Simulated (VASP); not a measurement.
# SnC4 in VASP: notebook

The runs below take SnC4 through single point, with PBE.

Program: VASP 6.6.1. These are calculated values, not measurements. Logs are shortened: lines on timing, memory, paths and dates and some standing lists are left out, and cuts for length are marked.

### 1 The cell of the first run

It takes space group P4/mmm (No. 123, tetragonal). Conventional cell: a = 3.927 Å, b = 3.927 Å, c = 8.043 Å, α = 90.00°, β = 90.00°, γ = 90.00°. Sn (site symmetry 4mm) has 9 C at 2.25 to 2.99 Å within 3.0 Å. C (site symmetry 2mm) has 1 C at 1.33 Å within 1.8 Å. Within 2.6 Å of C (site symmetry mmm) lie 2 C at 1.96 Å. C (site symmetry 4/mmm) has 8 C at 2.07 Å within 2.7 Å. Within 2.6 Å of C (site symmetry 4/mmm) lie 4 C at 1.96 Å and 2 Sn at 2.26 Å.

The cell was generated, and may not be a known phase.

### 2 Single point, PBE

INCAR reads:

```
ALGO = Normal ; EDIFF = 1E-6
ENCUT = 600 ; GGA = PE
GGA_COMPAT = False ; ISIF = 2
ISMEAR = 0 ; LASPH = True
LCHARG = False ; LREAL = False
LWAVE = False ; NBANDS = 41
NELM = 120 ; PREC = Accurate
SIGMA = 0.2
```

KPOINTS reads:

```
k-points
0
Gamma
  3 3 3
```

POSCAR reads:

```
SnC4
1.0
    3.9271812251      0.0000000000      0.0000000000
    0.0000000000      3.9271812251      0.0000000000
    0.0000000000      0.0000000000      8.0428489888
Sn C
2 8
Direct
    0.5000000000      0.5000000000      0.2804993555
    0.5000000000      0.5000000000      0.7195006445
    0.0000000000      0.5000000000      0.4170440971
    0.5000000000      0.0000000000      0.4170440971
    0.0000000000      0.5000000000      0.5829559029
    0.5000000000      0.0000000000      0.5829559029
    0.5000000000      0.0000000000      0.0000000000
    0.0000000000      0.5000000000      0.0000000000
    0.0000000000      0.0000000000      0.5000000000
    0.5000000000      0.5000000000      0.0000000000
```

Potentials or basis: VASP PAW PBE potentials, release 64 (Sn_d, C).

Command:

```sh
cat potpaw_PBE.64/Sn_d/POTCAR potpaw_PBE.64/C/POTCAR > POTCAR
mpirun -np 1 vasp_std > vasp.out
```

OUTCAR:

```text
EDIFF = 1E-6
   ENCUT = 600
   GGA = PE
   ISIF = 2
   ISMEAR = 0
   LASPH = True
   LREAL = False
   NELM = 120
   PREC = Accurate

 ion  position               nearest neighbor table
   1  0.500  0.500  0.280-   3 2.25   4 2.25   4 2.25   3 2.25  10 2.26   2 3.53
   2  0.500  0.500  0.720-   5 2.25   6 2.25   6 2.25   5 2.25  10 2.26   1 3.53
   3  0.000  0.500  0.417-   5 1.33   1 2.25   1 2.25
   4  0.500  0.000  0.417-   6 1.33   1 2.25   1 2.25
   5  0.000  0.500  0.583-   3 1.33   2 2.25   2 2.25
   6  0.500  0.000  0.583-   4 1.33   2 2.25   2 2.25
   7  0.500  0.000  0.000-  10 1.96  10 1.96
   8  0.000  0.500  0.000-  10 1.96  10 1.96
   9  0.000  0.000  0.500-
  10  0.500  0.500  0.000-   7 1.96   8 1.96   7 1.96   8 1.96   1 2.26   2 2.26

  LATTYP: Found a simple tetragonal cell.
 ALAT       =     3.9271812251
 C/A-ratio  =     2.0479953758

  Lattice vectors:

 A1 = (   3.9271812251,   0.0000000000,   0.0000000000)
 A2 = (   0.0000000000,   3.9271812251,   0.0000000000)
 A3 = (   0.0000000000,   0.0000000000,   8.0428489888)

Analysis of symmetry for initial positions (statically):
=====================================================================
 Subroutine PRICEL returns:
 Original cell was already a primitive cell.

 Routine SETGRP: Setting up the symmetry group for a
 simple tetragonal supercell.

 Subroutine GETGRP returns: Found 16 space group operations
 (whereof 16 operations were pure point group operations)
 out of a pool of 16 trial point group operations.

The static configuration has the point symmetry D_4h.

Analysis of symmetry for dynamics (positions and initial velocities):
=====================================================================
 Subroutine PRICEL returns:
 Original cell was already a primitive cell.

 Routine SETGRP: Setting up the symmetry group for a
 simple tetragonal supercell.

 Subroutine GETGRP returns: Found 16 space group operations
 (whereof 16 operations were pure point group operations)
 out of a pool of 16 trial point group operations.

The dynamic configuration has the point symmetry D_4h.

 Subroutine INISYM returns: Found 16 space group operations
 (whereof 16 operations are pure point group operations),
 and found     1 'primitive' translations

----------------------------------------------------------------------------------------

                                     Primitive cell

  volume of cell :     124.0429

  direct lattice vectors                    reciprocal lattice vectors
     3.927181225  0.000000000  0.000000000     0.254635562  0.000000000  0.000000000
     0.000000000  3.927181225  0.000000000     0.000000000  0.254635562  0.000000000
     0.000000000  0.000000000  8.042848989     0.000000000  0.000000000  0.124334051

  length of vectors
     3.927181225  3.927181225  8.042848989     0.254635562  0.254635562  0.124334051

  position of ions in fractional coordinates (direct lattice)
     0.500000000  0.500000000  0.280499355
     0.500000000  0.500000000  0.719500645
     0.000000000  0.500000000  0.417044097
     0.500000000  0.000000000  0.417044097
     0.000000000  0.500000000  0.582955903
     0.500000000  0.000000000  0.582955903
     0.500000000  0.000000000  0.000000000
     0.000000000  0.500000000  0.000000000
     0.000000000  0.000000000  0.500000000
     0.500000000  0.500000000  0.000000000

  ion indices of the primitive-cell ions
   primitive index   ion index
                 1           1
                 2           2
                 3           3
                 4           4
                 5           5
                 6           6
                 7           7
                 8           8
                 9           9
                10          10

----------------------------------------------------------------------------------------

 KPOINTS: k-points

Automatic generation of k-mesh.
 Grid dimensions read from file:
 generate k-points for:    3    3    3

 Generating k-lattice:

  Cartesian coordinates                     Fractional coordinates (reciprocal lattice)
     0.084878521  0.000000000  0.000000000     0.333333333  0.000000000  0.000000000
     0.000000000  0.084878521  0.000000000     0.000000000  0.333333333  0.000000000
     0.000000000  0.000000000  0.041444684     0.000000000  0.000000000  0.333333333

  Length of vectors
     0.084878521  0.084878521  0.041444684

  Shift w.r.t. Gamma in fractional coordinates (k-lattice)
     0.000000000  0.000000000  0.000000000

 Subroutine IBZKPT returns following result:
 ===========================================

 Found      6 irreducible k-points:

 Following reciprocal coordinates:
            Coordinates               Weight
  0.000000  0.000000  0.000000      1.000000
  0.333333  0.000000  0.000000      4.000000
  0.333333  0.333333  0.000000      4.000000
  0.000000  0.000000  0.333333      2.000000
  0.333333  0.000000  0.333333      8.000000
  0.333333  0.333333  0.333333      8.000000
   k-points           NKPTS =      6   k-points in BZ     NKDIM =      6   number of bands    NBANDS=     41
   number of dos      NEDOS =    301   number of ions     NIONS =     10
   total plane-waves  NPLWV =  65536
   dimension x,y,z NGX =    32 NGY =   32 NGZ =   64
   dimension x,y,z NGXF=    64 NGYF=   64 NGZF=  128
   ions per type =               2   8
   NGX,Y,Z   is equivalent  to a cutoff of  13.55, 13.55, 13.23 a.u.
   NGXF,Y,Z  is equivalent  to a cutoff of  27.09, 27.09, 26.46 a.u.
 SYSTEM =  unknown system
   PREC   = accura    normal or accurate (medium, high low for compatibility)
   ISTART =      0    job   : 0-new  1-cont  2-samecut
   ICHARG =      2    charge: 1-file 2-atom 10-const
   ISPIN  =      1    spin polarized calculation?
   LNONCOLLINEAR =      F non collinear calculations
   LSORBIT =      F    spin-orbit coupling
   LASPH  =      T    aspherical Exc in radial PAW
   ENCUT  =  600.0 eV  44.10 Ry    6.64 a.u.   7.84  7.84 16.06*2*pi/ulx,y,z
   NELM   =    120;   NELMIN=  2; NELMDL= -5     # of ELM steps
   EDIFF  = 0.1E-05   stopping-criterion for ELM
   LREAL  =      F    real-space projection
   EDIFFG = 0.1E-04   stopping-criterion for IOM
   NSW    =      0    number of steps for IOM
   IBRION =     -1    ionic relax: 0-MD 1-quasi-New 2-CG
   NFREE  =      0    steps in history (QN), initial steepest desc. (CG)
   ISIF   =      2    stress and relaxation
   ISYM   =      2    0-nonsym 1-usesym 2-fastsym
   POTIM  = 0.5000    time-step for ionic-motion
   TEBEG  =    0.0;   TEEND  =   0.0 temperature during run
   PSTRESS=    0.0 pullay stress
   NELECT =      60.0000    total number of electrons
   NUPDOWN=      -1.0000    fix difference up-down
   EMIN   =  10.00;   EMAX   =-10.00  energy-range for DOS
   EFERMI =   0.00;   METHOD = LEGACY
   ISMEAR =     0;   SIGMA  =   0.20  broadening in eV -4-tet -1-fermi 0-gaus
   EFERMI_NEDOS =   21; number of points for ismear=-14 and -15
   IALGO  =     38    algorithm
   IMIX   =      4    mixing-type and parameters
     AMIX     =   0.40;   BMIX     =  1.00
     AMIX_MAG =   1.60;   BMIX_MAG =  1.00
  volume/ion in A,a.u.               =      12.40        83.71
  Fermi-wavevector in a.u.,A,eV,Ry     =   1.285093  2.428474 22.469541  1.651465
  Thomas-Fermi vector in A             =   2.417248
   LORBIT       =      0    0 simple, 1 ext, 2 COOP (PROOUT), +10 PAW based schemes
   GGA     = PE    functional components
   LHFCALC =     F    Hartree Fock is set to
   AEXX    =    0.0000 exact exchange contribution
   IVDW    =     0    specifies the selected vdW correction
   LEPSILON=     F    determine dielectric tensor
   LRPA    =     F    only Hartree local field effects (RPA)
 non-spin polarized calculation
 Gauss-broadening in eV      SIGMA  =   0.20
  energy-cutoff  :      600.00
  volume of cell :      124.04
 maximum number of plane-waves:      4153
 NGX is ok and might be reduce to    32

 number of electron      59.9999991 magnetization

 Free energy of the ion-electron system (eV)
  ---------------------------------------------------
  ext. energy  EPLUGINS =         0.00000000
  ---------------------------------------------------
  free energy    TOTEN  =       -54.31537367 eV

  energy without entropy =      -54.19556423  energy(sigma->0) =      -54.25546895

 E-fermi :   5.6440     XC(G=0): -10.6167

 val. band max:        5.5811736972   @ k =   0.3333   0.0000   0.3333
 cond. band min:       5.7825707022   @ k =   0.3333   0.3333   0.0000
 fundamental gap:      0.2013970049
 Fermi energy:         5.6440382168

 k-point     1 :       0.0000    0.0000    0.0000
  band No.  band energies     occupation
      1     -15.6492      2.00000
      2     -15.5778      2.00000
      3     -15.5757      2.00000
      4     -15.5708      2.00000
      5     -15.5708      2.00000
      6     -15.5589      2.00000
[... 33 lines left out ...]
     40      11.4090      0.00000
     41      11.4090      0.00000

 k-point     2 :       0.3333    0.0000    0.0000
  band No.  band energies     occupation
      1     -15.6412      2.00000
      2     -15.6100      2.00000
      3     -15.5740      2.00000
      4     -15.5686      2.00000
      5     -15.5533      2.00000
      6     -15.5364      2.00000
[... 33 lines left out ...]
     40      11.8120      0.00000
     41      11.9733      0.00000

 k-point     3 :       0.3333    0.3333    0.0000
  band No.  band energies     occupation
      1     -15.6300      2.00000
      2     -15.6044      2.00000
      3     -15.6044      2.00000
      4     -15.5604      2.00000
      5     -15.5516      2.00000
      6     -15.5473      2.00000
[... 33 lines left out ...]
     40      11.2571      0.00000
     41      11.9490      0.00000

 k-point     4 :       0.0000    0.0000    0.3333
  band No.  band energies     occupation
      1     -15.6344      2.00000
      2     -15.5927      2.00000
      3     -15.5753      2.00000
      4     -15.5680      2.00000
      5     -15.5680      2.00000
      6     -15.5592      2.00000
[... 33 lines left out ...]
     40      10.6679      0.00000
     41      10.9033      0.00000

 k-point     5 :       0.3333    0.0000    0.3333
  band No.  band energies     occupation
      1     -15.6270      2.00000
      2     -15.6067      2.00000
      3     -15.5871      2.00000
      4     -15.5658      2.00000
      5     -15.5567      2.00000
      6     -15.5391      2.00000
[... 33 lines left out ...]
     40      11.3631      0.00000
     41      11.6618      0.00000

 k-point     6 :       0.3333    0.3333    0.3333
  band No.  band energies     occupation
      1     -15.6158      2.00000
      2     -15.6012      2.00000
      3     -15.6008      2.00000
      4     -15.5736      2.00000
      5     -15.5550      2.00000
      6     -15.5523      2.00000
[... 33 lines left out ...]
     40      11.2568      0.00000
     41      11.7390      0.00000

------------------------ aborting loop because EDIFF is reached ----------------------------------------

  FORCE on cell =-STRESS in cart. coord.  units (eV):
  Direction    XX          YY          ZZ          XY          YZ          ZX
  --------------------------------------------------------------------------------------
  -------------------------------------------------------------------------------------
  Total        0.1348470      0.1348470      0.4020611      0.0000000      0.0000000     -0.0000000
  in kB        1.7417272      1.7417272      5.1931491      0.0000000      0.0000000     -0.0000000
  external PRESSURE =       2.8922012 kB  Pullay stress =       0.0000000 kB

 VOLUME and BASIS-vectors are now :
 -----------------------------------------------------------------------------
  energy-cutoff  :      600.00
  volume of cell :      124.04
      direct lattice vectors                 reciprocal lattice vectors
     3.927181225  0.000000000  0.000000000     0.254635562  0.000000000  0.000000000
     0.000000000  3.927181225  0.000000000     0.000000000  0.254635562  0.000000000
     0.000000000  0.000000000  8.042848989     0.000000000  0.000000000  0.124334051

 POSITION                                       TOTAL-FORCE (eV/Angst)
 -----------------------------------------------------------------------------------
      1.96359      1.96359      2.25601         0.000000     -0.000000     -0.039397
      1.96359      1.96359      5.78684        -0.000000      0.000000      0.039397
      0.00000      1.96359      3.35422         0.000000      0.000000     -0.123483
      1.96359      0.00000      3.35422         0.000000      0.000000     -0.123483
      0.00000      1.96359      4.68863         0.000000      0.000000      0.123483
      1.96359      0.00000      4.68863         0.000000      0.000000      0.123483
      1.96359      0.00000      0.00000         0.000000      0.000000      0.000000
      0.00000      1.96359      0.00000         0.000000      0.000000      0.000000
      0.00000      0.00000      4.02142         0.000000      0.000000      0.000000
      1.96359      1.96359      0.00000         0.000000      0.000000      0.000000
 -----------------------------------------------------------------------------------
    total drift:                                0.000000     -0.000000      0.000000

  FREE ENERGIE OF THE ION-ELECTRON SYSTEM (eV)
  ---------------------------------------------------
  free  energy   TOTEN  =       -54.3153736747 eV

  energy  without entropy=      -54.1955642323  energy(sigma->0) =      -54.25546895
```

It took 52 s on 1 thread of Intel Xeon 8481C, shared host; peak memory 0.25 GiB.

What came out:

```yaml
Free_energy: -54.3154 eV
Pressure: 0.3 GPa
Largest_force: 0.123 eV/Å
Band_gap_on_the_k_mesh: zero (bands 30 and 31 overlap by 0.72 eV)
```

Forces in eV/Å, atoms in the order of the input:
```
Sn   0.000  0.000 -0.039
Sn   0.000  0.000  0.039
C    0.000  0.000 -0.123
C    0.000  0.000 -0.123
C    0.000  0.000  0.123
C    0.000  0.000  0.123
C    0.000  0.000  0.000
C    0.000  0.000  0.000
C    0.000  0.000  0.000
C    0.000  0.000  0.000
```

Levels at points of the mesh, in eV from the Fermi level:
```
           k point  band 26  band 27  band 28  band 29  band 30  band 31  band 32  band 33  band 34  band 35
(0.00, 0.00, 0.00)    -2.36    -1.67    -0.85    -0.85     0.64     0.75     1.43     1.43     1.66     2.02
```

Caveat: the k points lie up to 0.53 Å⁻¹ apart, too coarse for converged energies and pressures of a metal; semilocal functionals underestimate gaps, and a narrow one can read as zero; spin-orbit coupling is left out, which moves the levels of the heavy elements.

### 3 Single point, PBE

INCAR reads:

```
  ALGO = Normal
  EDIFF = 1E-6
  ENCUT = 600
  GGA = PE
  GGA_COMPAT = F
  ISIF = 2
  ISMEAR = 0
  LASPH = T
  LCHARG = T
  LELF = T
  LREAL = F
  LVHAR = T
  LWAVE = F
  NBANDS = 23
  NELM = 120
  PREC = Accurate
  SIGMA = 0.2
```

KPOINTS reads:

```
k-points
0
Gamma
  4 4 3
```

POSCAR reads:

```
SnC4
1.0
    3.9337821914      0.0000000000      0.0000000000
    0.0000000000      3.9337821914      0.0000000000
    0.0000000000      0.0000000000      4.2957008692
Sn C
1 4
Direct
    0.0000000000      0.0000000000      0.5628388653
    0.0000000000      0.5000000000      0.9115646019
    0.5000000000      0.0000000000      0.9115646019
    0.0000000000      0.5000000000      0.2115081704
    0.5000000000      0.0000000000      0.2115081704
```

Potentials or basis: VASP PAW PBE potentials, release 64 (Sn_d, C).

Command:

```sh
cat potpaw_PBE.64/Sn_d/POTCAR potpaw_PBE.64/C/POTCAR > POTCAR
mpirun -np 1 vasp_std > vasp.out
```

Wall time 17 s (1 thread of Intel Xeon 8481C, shared host); peak memory 0.19 GiB.

The run converged. Its results:

```
Free energy            : -30.3913 eV
Pressure               : -0.1 GPa
Largest force          : 0.129 eV/Å
Band gap on the k mesh : zero (bands 15 and 16 overlap by 0.35 eV)
```

Forces on the atoms (eV/Å):
```
Sn   0.000  0.000 -0.018
C    0.000  0.000 -0.121
C    0.000  0.000 -0.121
C    0.000  0.000  0.129
C    0.000  0.000  0.129
```

Stress tensor (GPa, compression positive):
```
-0.39  0.00  0.00
 0.00 -0.39  0.00
 0.00  0.00  0.50
```

Levels at points of the mesh, in eV from the Fermi level:
| k point | band 12 | band 13 | band 14 | band 15 | band 16 | band 17 | band 18 | band 19 |
| --- | --- | --- | --- | --- | --- | --- | --- | --- |
| (0.00, 0.00, 0.00) | -2.72 | -1.84 | -0.23 | -0.23 | 2.45 | 3.30 | 3.30 | 5.89 |
| (0.50, 0.00, 0.00) | -3.32 | -1.95 | -1.88 | -1.68 | 2.51 | 2.55 | 4.35 | 5.23 |
| (0.50, 0.50, 0.00) | -3.91 | -3.91 | -1.00 | 0.24 | 0.48 | 0.72 | 2.67 | 6.75 |

Caveat: the k points lie up to 0.49 Å⁻¹ apart; semilocal functionals underestimate gaps, and a narrow one can read as zero; spin-orbit coupling is left out, which moves the levels of the heavy elements.

The gap in the log of VASP goes by the Fermi energy; the results here count the filled bands.